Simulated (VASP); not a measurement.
# La3AlAs (Pm-3m) in VASP: a series of runs

Runs on La3AlAs. Level: LDA. Tasks: single point.

All numbers are computed with VASP 6.6.1; they aren't measurements. Logs are shortened: lines on timing, memory, paths and dates and some standing lists are left out, and cuts for length are marked.

### Step 1. The cell of the first run

Symmetry: Pm-3m, No. 221, cubic system. Conventional cell: a = 5.542 Å, b = 5.542 Å, c = 5.542 Å, α = 90.00°, β = 90.00°, γ = 90.00°. Within 5.1 Å of Al (site symmetry m-3m) lie 12 La at 3.92 Å and 8 As at 4.80 Å. As (site symmetry m-3m) has 6 La at 2.77 Å within 3.7 Å. La (site symmetry 4/mmm) has 2 As at 2.77 Å within 3.7 Å.

### Step 2. Single point, LDA

Contents of INCAR:

```
SYSTEM = La3AlAs
PREC     = Accurate       ! precision mode
ENCUT    = 520            ! plane-wave cutoff, eV
EDIFF    = 1E-6           ! SCF threshold, eV
ISMEAR   = 0              ! smearing method
SIGMA    = 0.05           ! smearing width, eV
LREAL    = .FALSE.        ! projectors in reciprocal space
LASPH    = .TRUE.         ! aspherical terms in the spheres
NELM     = 80             ! most SCF steps
ALGO     = Normal         ! electronic algorithm
ISIF     = 2              ! what is computed and relaxed
LWAVE    = .FALSE.        ! write WAVECAR
LCHARG   = .FALSE.        ! write CHGCAR
NBANDS   = 28             ! bands
```

Contents of KPOINTS:

```
regular mesh
0
G
  5 5 5
  0 0 0
```

Contents of POSCAR:

```
La3AlAs
1.0
    5.5423231558      0.0000000000      0.0000000000
    0.0000000000      5.5423231558      0.0000000000
    0.0000000000      0.0000000000      5.5423231558
Al As La
1 1 3
Direct
    0.0000000000      0.0000000000      0.0000000000
    0.5000000000      0.5000000000      0.5000000000
    0.5000000000      0.5000000000      0.0000000000
    0.0000000000      0.5000000000      0.5000000000
    0.5000000000      0.0000000000      0.5000000000
```

Potentials or basis: VASP PAW LDA potentials, release 64 (Al, As, La).

On the command line:

```sh
> cat potpaw_LDA.64/Al/POTCAR potpaw_LDA.64/As/POTCAR potpaw_LDA.64/La/POTCAR > POTCAR
> mpirun -np 1 vasp_std > vasp.out
```

OUTCAR:

```text
SYSTEM = La3AlAs
   PREC = Accurate
   ENCUT = 520
   EDIFF = 1E-6
   ISMEAR = 0
   LREAL = .FALSE.
   LASPH = .TRUE.
   NELM = 80
   ISIF = 2

 ion  position               nearest neighbor table
   1  0.000  0.000  0.000-
   2  0.500  0.500  0.500-   3 2.77   4 2.77   5 2.77   3 2.77   5 2.77   4 2.77
   3  0.500  0.500  0.000-   2 2.77   2 2.77
   4  0.000  0.500  0.500-   2 2.77   2 2.77
   5  0.500  0.000  0.500-   2 2.77   2 2.77

  LATTYP: Found a simple cubic cell.
 ALAT       =     5.5423231558

  Lattice vectors:

 A1 = (   5.5423231558,   0.0000000000,   0.0000000000)
 A2 = (   0.0000000000,   5.5423231558,   0.0000000000)
 A3 = (   0.0000000000,   0.0000000000,   5.5423231558)

Analysis of symmetry for initial positions (statically):
=====================================================================
 Subroutine PRICEL returns:
 Original cell was already a primitive cell.

 Routine SETGRP: Setting up the symmetry group for a
 simple cubic supercell.

 Subroutine GETGRP returns: Found 48 space group operations
 (whereof 48 operations were pure point group operations)
 out of a pool of 48 trial point group operations.

The static configuration has the point symmetry O_h .

Analysis of symmetry for dynamics (positions and initial velocities):
=====================================================================
 Subroutine PRICEL returns:
 Original cell was already a primitive cell.

 Routine SETGRP: Setting up the symmetry group for a
 simple cubic supercell.

 Subroutine GETGRP returns: Found 48 space group operations
 (whereof 48 operations were pure point group operations)
 out of a pool of 48 trial point group operations.

The dynamic configuration has the point symmetry O_h .

 Subroutine INISYM returns: Found 48 space group operations
 (whereof 48 operations are pure point group operations),
 and found     1 'primitive' translations

----------------------------------------------------------------------------------------

                                     Primitive cell

  volume of cell :     170.2455

  direct lattice vectors                    reciprocal lattice vectors
     5.542323156  0.000000000  0.000000000     0.180429753  0.000000000  0.000000000
     0.000000000  5.542323156  0.000000000     0.000000000  0.180429753  0.000000000
     0.000000000  0.000000000  5.542323156     0.000000000  0.000000000  0.180429753

  length of vectors
     5.542323156  5.542323156  5.542323156     0.180429753  0.180429753  0.180429753

  position of ions in fractional coordinates (direct lattice)
     0.000000000  0.000000000  0.000000000
     0.500000000  0.500000000  0.500000000
     0.500000000  0.500000000  0.000000000
     0.000000000  0.500000000  0.500000000
     0.500000000  0.000000000  0.500000000

  ion indices of the primitive-cell ions
   primitive index   ion index
                 1           1
                 2           2
                 3           3
                 4           4
                 5           5

----------------------------------------------------------------------------------------

 KPOINTS: regular mesh

Automatic generation of k-mesh.
 Grid dimensions read from file:
 generate k-points for:    5    5    5

 Generating k-lattice:

  Cartesian coordinates                     Fractional coordinates (reciprocal lattice)
     0.036085951  0.000000000  0.000000000     0.200000000  0.000000000  0.000000000
     0.000000000  0.036085951  0.000000000     0.000000000  0.200000000  0.000000000
     0.000000000  0.000000000  0.036085951     0.000000000  0.000000000  0.200000000

  Length of vectors
     0.036085951  0.036085951  0.036085951

  Shift w.r.t. Gamma in fractional coordinates (k-lattice)
     0.000000000  0.000000000  0.000000000

 Subroutine IBZKPT returns following result:
 ===========================================

 Found     10 irreducible k-points:

 Following reciprocal coordinates:
            Coordinates               Weight
  0.000000  0.000000  0.000000      1.000000
  0.200000  0.000000  0.000000      6.000000
  0.400000  0.000000  0.000000      6.000000
  0.200000  0.200000  0.000000     12.000000
  0.400000  0.200000  0.000000     24.000000
  0.400000  0.400000  0.000000     12.000000
  0.200000  0.200000  0.200000      8.000000
  0.400000  0.200000  0.200000     24.000000
  0.400000  0.400000  0.200000     24.000000
  0.400000  0.400000  0.400000      8.000000
   k-points           NKPTS =     10   k-points in BZ     NKDIM =     10   number of bands    NBANDS=     28
   number of dos      NEDOS =    301   number of ions     NIONS =      5
   total plane-waves  NPLWV =  74088
   dimension x,y,z NGX =    42 NGY =   42 NGZ =   42
   dimension x,y,z NGXF=    84 NGYF=   84 NGZF=   84
   ions per type =               1   1   3
   NGX,Y,Z   is equivalent  to a cutoff of  12.60, 12.60, 12.60 a.u.
   NGXF,Y,Z  is equivalent  to a cutoff of  25.20, 25.20, 25.20 a.u.
 SYSTEM =  La3AlAs
   PREC   = accura    normal or accurate (medium, high low for compatibility)
   ISTART =      0    job   : 0-new  1-cont  2-samecut
   ICHARG =      2    charge: 1-file 2-atom 10-const
   ISPIN  =      1    spin polarized calculation?
   LNONCOLLINEAR =      F non collinear calculations
   LSORBIT =      F    spin-orbit coupling
   LASPH  =      T    aspherical Exc in radial PAW
   ENCUT  =  520.0 eV  38.22 Ry    6.18 a.u.  10.31 10.31 10.31*2*pi/ulx,y,z
   NELM   =     80;   NELMIN=  2; NELMDL= -5     # of ELM steps
   EDIFF  = 0.1E-05   stopping-criterion for ELM
   LREAL  =      F    real-space projection
[... 7 lines left out ...]
   TEBEG  =    0.0;   TEEND  =   0.0 temperature during run
   PSTRESS=    0.0 pullay stress
   NELECT =      41.0000    total number of electrons
   NUPDOWN=      -1.0000    fix difference up-down
   EMIN   =  10.00;   EMAX   =-10.00  energy-range for DOS
   EFERMI =   0.00;   METHOD = LEGACY
   ISMEAR =     0;   SIGMA  =   0.05  broadening in eV -4-tet -1-fermi 0-gaus
   EFERMI_NEDOS =   21; number of points for ismear=-14 and -15
   IALGO  =     38    algorithm
   IMIX   =      4    mixing-type and parameters
     AMIX     =   0.40;   BMIX     =  1.00
     AMIX_MAG =   1.60;   BMIX_MAG =  1.00
  volume/ion in A,a.u.               =      34.05       229.77
  Fermi-wavevector in a.u.,A,eV,Ry     =   1.018539  1.924759 14.114975  1.037421
  Thomas-Fermi vector in A             =   2.152002
   LORBIT       =      0    0 simple, 1 ext, 2 COOP (PROOUT), +10 PAW based schemes
   GGA     = CA    functional components
   LHFCALC =     F    Hartree Fock is set to
   AEXX    =    0.0000 exact exchange contribution
   IVDW    =     0    specifies the selected vdW correction
   LEPSILON=     F    determine dielectric tensor
   LRPA    =     F    only Hartree local field effects (RPA)
 non-spin polarized calculation
 Gauss-broadening in eV      SIGMA  =   0.05
  energy-cutoff  :      520.00
  volume of cell :      170.25
 maximum number of plane-waves:      4625
 NGX is ok and might be reduce to    42

 number of electron      40.9999997 magnetization

 Free energy of the ion-electron system (eV)
  ---------------------------------------------------
  ext. energy  EPLUGINS =         0.00000000
  ---------------------------------------------------
  free energy    TOTEN  =       -27.85391747 eV

  energy without entropy =      -27.84770953  energy(sigma->0) =      -27.85081350

 E-fermi :   5.7345     XC(G=0):  -9.2431

 val. band max:        5.7139252332   @ k =   0.2000   0.2000   0.0000
 cond. band min:       5.7905736269   @ k =   0.4000   0.4000   0.4000
 fundamental gap:      0.0766483937
 Fermi energy:         5.7344997624

 k-point     1 :       0.0000    0.0000    0.0000
  band No.  band energies     occupation
      1     -26.8543      2.00000
      2     -26.7155      2.00000
      3     -26.7155      2.00000
      4     -11.0896      2.00000
      5     -11.0896      2.00000
      6     -11.0896      2.00000
[... 20 lines left out ...]
     27       7.5826      0.00000
     28       7.6275      0.00000

 k-point     2 :       0.2000    0.0000    0.0000
  band No.  band energies     occupation
      1     -26.8428      2.00000
      2     -26.7271      2.00000
      3     -26.7154      2.00000
      4     -11.0833      2.00000
      5     -11.0585      2.00000
      6     -11.0585      2.00000
[... 20 lines left out ...]
     27       7.5691      0.00000
     28       7.5999      0.00000

 k-point     3 :       0.4000    0.0000    0.0000
  band No.  band energies     occupation
      1     -26.8159      2.00000
      2     -26.7542      2.00000
      3     -26.7152      2.00000
      4     -11.0660      2.00000
      5     -10.9994      2.00000
      6     -10.9994      2.00000
[... 20 lines left out ...]
     27       7.4278      0.00000
     28       7.4510      0.00000

 k-point     4 :       0.2000    0.2000    0.0000
  band No.  band energies     occupation
      1     -26.8321      2.00000
      2     -26.7314      2.00000
      3     -26.7217      2.00000
      4     -11.2317      2.00000
      5     -11.0262      2.00000
      6     -10.8954      2.00000
[... 20 lines left out ...]
     27       7.5612      0.00000
     28       7.5748      0.00000

 k-point     5 :       0.4000    0.2000    0.0000
  band No.  band energies     occupation
      1     -26.8069      2.00000
      2     -26.7543      2.00000
      3     -26.7239      2.00000
      4     -11.3344      2.00000
      5     -10.9640      2.00000
      6     -10.7492      2.00000
[... 20 lines left out ...]
     27       7.4096      0.00000
     28       7.4995      0.00000

 k-point     6 :       0.4000    0.4000    0.0000
  band No.  band energies     occupation
      1     -26.7843      2.00000
      2     -26.7570      2.00000
      3     -26.7434      2.00000
      4     -11.5274      2.00000
      5     -10.8928      2.00000
      6     -10.7637      2.00000
[... 20 lines left out ...]
     27       7.4349      0.00000
     28       7.4684      0.00000

 k-point     7 :       0.2000    0.2000    0.2000
  band No.  band energies     occupation
      1     -26.8224      2.00000
      2     -26.7313      2.00000
      3     -26.7313      2.00000
      4     -11.3866      2.00000
      5     -10.8679      2.00000
      6     -10.8679      2.00000
[... 20 lines left out ...]
     27       7.5524      0.00000
     28       7.5671      0.00000

 k-point     8 :       0.4000    0.2000    0.2000
  band No.  band energies     occupation
      1     -26.7992      2.00000
      2     -26.7543      2.00000
      3     -26.7311      2.00000
      4     -11.5307      2.00000
      5     -10.8029      2.00000
      6     -10.7186      2.00000
[... 20 lines left out ...]
     27       7.4024      0.00000
     28       7.5577      0.00000

 k-point     9 :       0.4000    0.4000    0.2000
  band No.  band energies     occupation
      1     -26.7802      2.00000
      2     -26.7568      2.00000
      3     -26.7470      2.00000
      4     -11.7240      2.00000
      5     -10.7641      2.00000
      6     -10.7075      2.00000
[... 20 lines left out ...]
     27       7.4474      0.00000
     28       7.5655      0.00000

 k-point    10 :       0.4000    0.4000    0.4000
  band No.  band energies     occupation
      1     -26.7700      2.00000
      2     -26.7566      2.00000
      3     -26.7566      2.00000
      4     -11.9339      2.00000
      5     -10.7655      2.00000
      6     -10.7575      2.00000
[... 20 lines left out ...]
     27       7.4540      0.00000
     28       7.5070      0.00000

------------------------ aborting loop because EDIFF is reached ----------------------------------------

  FORCE on cell =-STRESS in cart. coord.  units (eV):
  Direction    XX          YY          ZZ          XY          YZ          ZX
  --------------------------------------------------------------------------------------
  -------------------------------------------------------------------------------------
  Total        0.9252969      0.9252969      0.9252969     -0.0000000     -0.0000000      0.0000000
  in kB        8.7079544      8.7079544      8.7079544     -0.0000000     -0.0000000      0.0000000
  external PRESSURE =       8.7079544 kB  Pullay stress =       0.0000000 kB

 VOLUME and BASIS-vectors are now :
 -----------------------------------------------------------------------------
  energy-cutoff  :      520.00
  volume of cell :      170.25
      direct lattice vectors                 reciprocal lattice vectors
     5.542323156  0.000000000  0.000000000     0.180429753  0.000000000  0.000000000
     0.000000000  5.542323156  0.000000000     0.000000000  0.180429753  0.000000000
     0.000000000  0.000000000  5.542323156     0.000000000  0.000000000  0.180429753

 POSITION                                       TOTAL-FORCE (eV/Angst)
 -----------------------------------------------------------------------------------
      0.00000      0.00000      0.00000         0.000000      0.000000      0.000000
      2.77116      2.77116      2.77116         0.000000      0.000000      0.000000
      2.77116      2.77116      0.00000         0.000000      0.000000      0.000000
      0.00000      2.77116      2.77116         0.000000      0.000000      0.000000
      2.77116      0.00000      2.77116         0.000000      0.000000      0.000000
 -----------------------------------------------------------------------------------
    total drift:                                0.000000     -0.000000      0.000000

  FREE ENERGIE OF THE ION-ELECTRON SYSTEM (eV)
  ---------------------------------------------------
  free  energy   TOTEN  =       -27.8539174652 eV

  energy  without entropy=      -27.8477095325  energy(sigma->0) =      -27.85081350
```

Run time: 52 s. Hardware: 1 thread of Intel Xeon 8481C, shared host; peak memory 0.24 GiB.

Results:

```
Free energy            : -27.8539 eV
Pressure               : 0.9 GPa
Band gap on the k mesh : zero (an odd number of electrons rules out a gap without spin polarisation)
```

Caveat: spin-orbit coupling is left out, which moves the levels of the heavy elements.

### Step 3. Single point, LDA

This run uses another cell than the first one, of 34.57 Å³/atom.

Contents of INCAR:

```
PREC = Accurate ; ENCUT = 520
EDIFF = 1E-6 ; ISMEAR = 0
SIGMA = 0.05 ; LREAL = F
LASPH = T ; NELM = 80
ALGO = Normal ; ISIF = 2
LWAVE = F ; LCHARG = F
NBANDS = 28
```

Contents of KPOINTS:

```
regular mesh
0
Gamma
  5 5 5
```

POSCAR, as its differences from that of step 2:

```diff
@@ -2,5 +2,5 @@
 1.0
-    5.5423231558      0.0000000000      0.0000000000
-    0.0000000000      5.5423231558      0.0000000000
-    0.0000000000      0.0000000000      5.5423231558
+    5.5703151617      0.0000000000      0.0000000000
+    0.0000000000      5.5703151617      0.0000000000
+    0.0000000000      0.0000000000      5.5703151617
 Al As La
```

Potentials or basis: VASP PAW LDA potentials, release 64 (Al, As, La).

On the command line:

```sh
> cat potpaw_LDA.64/Al/POTCAR potpaw_LDA.64/As/POTCAR potpaw_LDA.64/La/POTCAR > POTCAR
> mpirun -np 1 vasp_std > vasp.out
```

Run time: 37 s. Hardware: 1 thread of Intel Xeon 8481C, shared host; peak memory 0.24 GiB.

Results (log left out):

* Free energy: -27.8616 eV
* Pressure: 0.1 GPa
* Band gap on the k mesh: zero (an odd number of electrons rules out a gap without spin polarisation)

Levels at points of the mesh, in eV from the Fermi level:
| k point | band 19 | band 20 | band 21 | band 22 | band 23 | band 24 |
| --- | --- | --- | --- | --- | --- | --- |
| (0.00, 0.00, 0.00) | -0.69 | -0.69 | -0.34 | -0.34 | 0.90 | 0.90 |

Caveat: spin-orbit coupling is left out, which moves the levels of the heavy elements.

The gap in the log of VASP goes by the Fermi energy; the results here count the filled bands.